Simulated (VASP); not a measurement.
# ZnO (P6_3/mmc) in VASP: single point with PBEsol

Aim: the single point of ZnO with PBEsol.

All numbers are computed with VASP 6.6.1; they aren't measurements. Logs are shortened: lines on timing, memory, paths and dates and some standing lists are left out, and cuts for length are marked.

### 1 The cell of the first run

The structure is hexagonal, space group P6_3/mmc (No. 194). The conventional cell has a = 3.288 Å, b = 3.288 Å, c = 7.130 Å, α = 90.00°, β = 90.00°, γ = 120.00°. Zn (site symmetry -6m2) has 3 O at 1.90 Å within 2.5 Å. Within 2.5 Å of O (site symmetry -6m2) lie 3 Zn at 1.90 Å.

### 2 Single point, PBEsol

INCAR

```
PREC     = Accurate       # precision mode
ENCUT    = 600            # plane-wave cutoff, eV
EDIFF    = 1E-6           # SCF threshold, eV
ISMEAR   = 0              # smearing method
SIGMA    = 0.01           # smearing width, eV
LREAL    = F              # projectors in reciprocal space
LASPH    = T              # aspherical terms in the spheres
NELM     = 120            # most SCF steps
ALGO     = Normal         # electronic algorithm
ISIF     = 2              # what is computed and relaxed
LWAVE    = F              # write WAVECAR
LCHARG   = T              # write CHGCAR
GGA      = PS             # functional
LELF     = T              # ELF
LVHAR    = T            
NBANDS   = 26             # bands
GGA_COMPAT= F
```

KPOINTS

```
regular mesh
0
Gamma
  6 6 3
```

POSCAR

```
ZnO
1.0
    3.2879670000      0.0000000000      0.0000000000
   -1.6439840000      2.8474630000      0.0000000000
    0.0000000000      0.0000000000      7.1304410000
Zn O
2 2
Direct
    0.0000000000      0.0000000000      0.7500000000
    0.0000000000      0.0000000000      0.2500000000
    0.3333333333      0.6666666667      0.2500000000
    0.6666666667      0.3333333333      0.7500000000
```

Potentials or basis: VASP PAW PBE potentials, release 64 (Zn, O).

The run is started by

```bash
cat potpaw_PBE.64/Zn/POTCAR potpaw_PBE.64/O/POTCAR > POTCAR
mpirun -np 1 vasp_std > vasp.out
```

OUTCAR:

```text
PREC = Accurate
   ENCUT = 600
   EDIFF = 1E-6
   ISMEAR = 0
   LREAL = F
   LASPH = T
   NELM = 120
   ISIF = 2
   GGA = PS

 ion  position               nearest neighbor table
   1  0.000  0.000  0.750-   4 1.90   4 1.90   4 1.90
   2  0.000  0.000  0.250-   3 1.90   3 1.90   3 1.90
   3  0.333  0.667  0.250-   2 1.90   2 1.90   2 1.90
   4  0.667  0.333  0.750-   1 1.90   1 1.90   1 1.90

  LATTYP: Found a hexagonal cell.
 ALAT       =     3.2879670000
 C/A-ratio  =     2.1686473739

  Lattice vectors:

 A1 = (   3.2879670000,   0.0000000000,   0.0000000000)
 A2 = (  -1.6439840000,   2.8474630000,   0.0000000000)
 A3 = (   0.0000000000,   0.0000000000,   7.1304410000)

Analysis of symmetry for initial positions (statically):
=====================================================================
 Subroutine PRICEL returns:
 Original cell was already a primitive cell.

 Routine SETGRP: Setting up the symmetry group for a
 hexagonal supercell.

 Subroutine GETGRP returns: Found 24 space group operations
 (whereof 12 operations were pure point group operations)
 out of a pool of 24 trial point group operations.

The static configuration has the point symmetry D_3d.
 The point group associated with its full space group is D_6h.

Analysis of symmetry for dynamics (positions and initial velocities):
=====================================================================
 Subroutine PRICEL returns:
 Original cell was already a primitive cell.

 Routine SETGRP: Setting up the symmetry group for a
 hexagonal supercell.

 Subroutine GETGRP returns: Found 24 space group operations
 (whereof 12 operations were pure point group operations)
 out of a pool of 24 trial point group operations.

The dynamic configuration has the point symmetry D_3d.
 The point group associated with its full space group is D_6h.

 Subroutine INISYM returns: Found 24 space group operations
 (whereof 12 operations are pure point group operations),
 and found     1 'primitive' translations

----------------------------------------------------------------------------------------

                                     Primitive cell

  volume of cell :      66.7578

  direct lattice vectors                    reciprocal lattice vectors
     3.287967000  0.000000000  0.000000000     0.304139306  0.175594960  0.000000000
    -1.643984000  2.847463000  0.000000000     0.000000000  0.351189814  0.000000000
     0.000000000  0.000000000  7.130441000     0.000000000  0.000000000  0.140243780

  length of vectors
     3.287967000  3.287967294  7.130441000     0.351189845  0.351189814  0.140243780

  position of ions in fractional coordinates (direct lattice)
     0.000000000  0.000000000  0.750000000
     0.000000000  0.000000000  0.250000000
     0.333333333  0.666666667  0.250000000
     0.666666667  0.333333333  0.750000000

  ion indices of the primitive-cell ions
   primitive index   ion index
                 1           1
                 2           2
                 3           3
                 4           4

----------------------------------------------------------------------------------------

 KPOINTS: regular mesh

Automatic generation of k-mesh.
 Grid dimensions read from file:
 generate k-points for:    6    6    3

 Generating k-lattice:

  Cartesian coordinates                     Fractional coordinates (reciprocal lattice)
     0.050689884  0.029265827  0.000000000     0.166666667  0.000000000  0.000000000
     0.000000000  0.058531636  0.000000000     0.000000000  0.166666667  0.000000000
     0.000000000  0.000000000  0.046747927     0.000000000  0.000000000  0.333333333

  Length of vectors
     0.058531641  0.058531636  0.046747927

  Shift w.r.t. Gamma in fractional coordinates (k-lattice)
     0.000000000  0.000000000  0.000000000

 Subroutine IBZKPT returns following result:
 ===========================================

 Found     14 irreducible k-points:

 Following reciprocal coordinates:
            Coordinates               Weight
  0.000000  0.000000  0.000000      1.000000
  0.166667  0.000000  0.000000      6.000000
  0.333333  0.000000  0.000000      6.000000
  0.500000  0.000000  0.000000      3.000000
  0.166667  0.166667  0.000000      6.000000
  0.333333  0.166667  0.000000     12.000000
  0.333333  0.333333  0.000000      2.000000
  0.000000  0.000000  0.333333      2.000000
  0.166667  0.000000  0.333333     12.000000
  0.333333  0.000000  0.333333     12.000000
  0.500000  0.000000  0.333333      6.000000
  0.166667  0.166667  0.333333     12.000000
  0.333333  0.166667  0.333333     24.000000
  0.333333  0.333333  0.333333      4.000000
   k-points           NKPTS =     14   k-points in BZ     NKDIM =     14   number of bands    NBANDS=     26
   number of dos      NEDOS =    301   number of ions     NIONS =      4
   total plane-waves  NPLWV =  47040
   dimension x,y,z NGX =    28 NGY =   28 NGZ =   60
   dimension x,y,z NGXF=    56 NGYF=   56 NGZF=  120
   ions per type =               2   2
   NGX,Y,Z   is equivalent  to a cutoff of  14.16, 14.16, 13.99 a.u.
   NGXF,Y,Z  is equivalent  to a cutoff of  28.31, 28.31, 27.98 a.u.
 SYSTEM =  unknown system
   PREC   = accura    normal or accurate (medium, high low for compatibility)
   ISTART =      0    job   : 0-new  1-cont  2-samecut
   ICHARG =      2    charge: 1-file 2-atom 10-const
   ISPIN  =      1    spin polarized calculation?
   LNONCOLLINEAR =      F non collinear calculations
   LSORBIT =      F    spin-orbit coupling
   LASPH  =      T    aspherical Exc in radial PAW
   ENCUT  =  600.0 eV  44.10 Ry    6.64 a.u.   6.57  6.57 14.24*2*pi/ulx,y,z
   NELM   =    120;   NELMIN=  2; NELMDL= -5     # of ELM steps
   EDIFF  = 0.1E-05   stopping-criterion for ELM
   LREAL  =      F    real-space projection
   EDIFFG = 0.1E-04   stopping-criterion for IOM
   NSW    =      0    number of steps for IOM
   IBRION =     -1    ionic relax: 0-MD 1-quasi-New 2-CG
   NFREE  =      0    steps in history (QN), initial steepest desc. (CG)
   ISIF   =      2    stress and relaxation
   ISYM   =      2    0-nonsym 1-usesym 2-fastsym
   POTIM  = 0.5000    time-step for ionic-motion
   TEBEG  =    0.0;   TEEND  =   0.0 temperature during run
   PSTRESS=    0.0 pullay stress
   NELECT =      36.0000    total number of electrons
   NUPDOWN=      -1.0000    fix difference up-down
   EMIN   =  10.00;   EMAX   =-10.00  energy-range for DOS
   EFERMI =   0.00;   METHOD = LEGACY
   ISMEAR =     0;   SIGMA  =   0.01  broadening in eV -4-tet -1-fermi 0-gaus
   EFERMI_NEDOS =   21; number of points for ismear=-14 and -15
   IALGO  =     38    algorithm
   IMIX   =      4    mixing-type and parameters
     AMIX     =   0.40;   BMIX     =  1.00
     AMIX_MAG =   1.60;   BMIX_MAG =  1.00
  volume/ion in A,a.u.               =      16.69       112.63
  Fermi-wavevector in a.u.,A,eV,Ry     =   1.332524  2.518105 24.158778  1.775620
  Thomas-Fermi vector in A             =   2.461452
   LORBIT       =      0    0 simple, 1 ext, 2 COOP (PROOUT), +10 PAW based schemes
   GGA     = PS    functional components
   LHFCALC =     F    Hartree Fock is set to
   AEXX    =    0.0000 exact exchange contribution
   IVDW    =     0    specifies the selected vdW correction
   LEPSILON=     F    determine dielectric tensor
   LRPA    =     F    only Hartree local field effects (RPA)
 non-spin polarized calculation
 Gauss-broadening in eV      SIGMA  =   0.01
  energy-cutoff  :      600.00
  volume of cell :       66.76
 maximum number of plane-waves:      2285
 NGX is ok and might be reduce to    28

 number of electron      35.9999984 magnetization

 Free energy of the ion-electron system (eV)
  ---------------------------------------------------
  ext. energy  EPLUGINS =         0.00000000
  ---------------------------------------------------
  free energy    TOTEN  =       -18.26886065 eV

  energy without entropy =      -18.26886065  energy(sigma->0) =      -18.26886065

 E-fermi :  -0.8113     XC(G=0):  -9.1718

 val. band max:       -0.9074117765   @ k =   0.0000   0.0000   0.0000
 cond. band min:      -0.1577838301   @ k =   0.0000   0.0000   0.0000
 fundamental gap:      0.7496279464
 Fermi energy:        -0.8112856085

 k-point     1 :       0.0000    0.0000    0.0000
  band No.  band energies     occupation
      1     -18.3047      2.00000
      2     -18.2221      2.00000
      3      -7.0358      2.00000
      4      -7.0357      2.00000
      5      -7.0210      2.00000
      6      -7.0210      2.00000
[... 18 lines left out ...]
     25      11.8042      0.00000
     26      12.5937      0.00000

 k-point     2 :       0.1667    0.0000    0.0000
  band No.  band energies     occupation
      1     -18.1811      2.00000
      2     -18.1088      2.00000
      3      -7.0758      2.00000
      4      -7.0673      2.00000
      5      -6.8560      2.00000
      6      -6.8409      2.00000
[... 18 lines left out ...]
     25      11.0057      0.00000
     26      12.2782      0.00000

 k-point     3 :       0.3333    0.0000    0.0000
  band No.  band energies     occupation
      1     -17.9220      2.00000
      2     -17.8775      2.00000
      3      -7.0056      2.00000
      4      -7.0050      2.00000
      5      -6.4156      2.00000
      6      -6.4025      2.00000
[... 18 lines left out ...]
     25      11.1003      0.00000
     26      12.1328      0.00000

 k-point     4 :       0.5000    0.0000    0.0000
  band No.  band energies     occupation
      1     -17.7821      2.00000
      2     -17.7633      2.00000
      3      -6.8317      2.00000
      4      -6.8219      2.00000
      5      -6.2540      2.00000
      6      -6.1248      2.00000
[... 18 lines left out ...]
     25      10.6976      0.00000
     26      13.1630      0.00000

 k-point     5 :       0.1667    0.1667    0.0000
  band No.  band energies     occupation
      1     -17.9894      2.00000
      2     -17.9361      2.00000
      3      -7.0449      2.00000
      4      -7.0408      2.00000
      5      -6.5262      2.00000
      6      -6.5149      2.00000
[... 18 lines left out ...]
     25      11.3262      0.00000
     26      11.6593      0.00000

 k-point     6 :       0.3333    0.1667    0.0000
  band No.  band energies     occupation
      1     -17.7869      2.00000
      2     -17.7635      2.00000
      3      -6.8065      2.00000
      4      -6.8014      2.00000
      5      -6.2067      2.00000
      6      -6.0724      2.00000
[... 137 lines left out ...]
 k-point    11 :       0.5000    0.0000    0.3333
  band No.  band energies     occupation
      1     -17.7774      2.00000
      2     -17.7679      2.00000
      3      -6.8324      2.00000
      4      -6.8280      2.00000
      5      -6.2106      2.00000
      6      -6.1262      2.00000
[... 18 lines left out ...]
     25      10.6061      0.00000
     26      11.5480      0.00000

 k-point    12 :       0.1667    0.1667    0.3333
  band No.  band energies     occupation
      1     -17.9761      2.00000
      2     -17.9495      2.00000
      3      -7.0447      2.00000
      4      -7.0427      2.00000
      5      -6.5240      2.00000
      6      -6.5183      2.00000
[... 18 lines left out ...]
     25      11.4363      0.00000
     26      12.2762      0.00000

 k-point    13 :       0.3333    0.1667    0.3333
  band No.  band energies     occupation
      1     -17.7810      2.00000
      2     -17.7693      2.00000
      3      -6.8067      2.00000
      4      -6.8042      2.00000
      5      -6.1764      2.00000
      6      -6.1131      2.00000
[... 18 lines left out ...]
     25       9.8507      0.00000
     26      10.5734      0.00000

 k-point    14 :       0.3333    0.3333    0.3333
  band No.  band energies     occupation
      1     -17.7138      2.00000
      2     -17.7138      2.00000
      3      -6.6088      2.00000
      4      -6.6014      2.00000
      5      -6.1471      2.00000
      6      -6.1471      2.00000
[... 18 lines left out ...]
     25       8.5508      0.00000
     26       9.0507      0.00000

------------------------ aborting loop because EDIFF is reached ----------------------------------------

  FORCE on cell =-STRESS in cart. coord.  units (eV):
  Direction    XX          YY          ZZ          XY          YZ          ZX
  --------------------------------------------------------------------------------------
  -------------------------------------------------------------------------------------
  Total       -2.2643064     -2.2643065     -0.4025049      0.0000004     -0.0000000      0.0000000
  in kB      -54.3430294    -54.3430314     -9.6600596      0.0000095     -0.0000000      0.0000000
  external PRESSURE =     -39.4487068 kB  Pullay stress =       0.0000000 kB

 VOLUME and BASIS-vectors are now :
 -----------------------------------------------------------------------------
  energy-cutoff  :      600.00
  volume of cell :       66.76
      direct lattice vectors                 reciprocal lattice vectors
     3.287967000  0.000000000  0.000000000     0.304139306  0.175594960  0.000000000
    -1.643984000  2.847463000  0.000000000     0.000000000  0.351189814  0.000000000
     0.000000000  0.000000000  7.130441000     0.000000000  0.000000000  0.140243780

 POSITION                                       TOTAL-FORCE (eV/Angst)
 -----------------------------------------------------------------------------------
      0.00000      0.00000      5.34783        -0.000000     -0.000000     -0.000000
      0.00000      0.00000      1.78261         0.000000      0.000000     -0.000000
     -0.00000      1.89831      1.78261         0.000000      0.000000      0.000000
      1.64398      0.94915      5.34783        -0.000000      0.000000      0.000000
 -----------------------------------------------------------------------------------
    total drift:                                0.000000     -0.000000      0.000000

  FREE ENERGIE OF THE ION-ELECTRON SYSTEM (eV)
  ---------------------------------------------------
  free  energy   TOTEN  =       -18.2688606548 eV

  energy  without entropy=      -18.2688606548  energy(sigma->0) =      -18.26886065
```

Run time: 24 s. Hardware: 1 thread of Intel Xeon Platinum 8488C (Sapphire Rapids), shared host; peak memory 0.2 GiB.

Results:

| Property | Result |
| --- | --- |
| Free energy | -18.2689 eV |
| Pressure | -3.9 GPa |
| Band gap on the k mesh | 0.75 eV |

Caveat: the cell stands under tension; semilocal functionals underestimate gaps, and a narrow one can read as zero; the PAW data sets were made with another functional, which shifts forces and pressure a little.
